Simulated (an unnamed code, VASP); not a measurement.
## Two plane-wave programs on Zn2SiN2

```
CELL_PARAMETERS angstrom
5.08951 0.00000 0.00000
-2.54476 4.40765 0.00000
0.00000 0.00000 3.54697
ATOMIC_POSITIONS crystal
Zn 0.33333 0.66667 0.50000
Zn 0.66667 0.33333 0.50000
Si 0.00000 0.00000 0.50000
N 0.33333 0.66667 0.00000
N 0.66667 0.33333 0.00000
```

Alike in both runs: functional PBE; k mesh 6 × 6 × 6; occupations gaussian, width 0.1 eV; no spin polarisation.

The unnamed code relaxed the structure, and its values are those at the end. VASP's run is a single point on that final structure, the one shown.

|  | VASP | unnamed code |
| --- | --- | --- |
| version | VASP 6.6.1 | unnamed code |
| potentials or method | VASP PAW PBE potentials, release 64 (Zn, Si, N) | scalar-relativistic, plane waves, PAW |
| plane-wave cutoff (eV) | 600 | 420 |
| valence electrons in the cell | 38 | 38 |

|  | VASP | unnamed code | unnamed code less VASP |
| --- | --- | --- | --- |
| gap on the k mesh at the Fermi level (eV) | none | none | - |
| pressure (GPa) | 0.6 | 0.0 | -0.59 |

A gap of «none» marks a metal or a gap that the smearing closes.

Time and hardware:

- unnamed code: 14 s of wall time on 1 thread of an Arm Neoverse V2, started by `dft run input.yaml --threads 1 --pin off --max-ram 2560MiB --backend cpu --events-out ev --progress --plain --runs-dir out`.

Each time is that of a single run on a host shared with other jobs, which can slow it. The unnamed code's time covers its whole relaxation, of 5 steps. The unnamed code was a development build. These times show the scale of the cost.
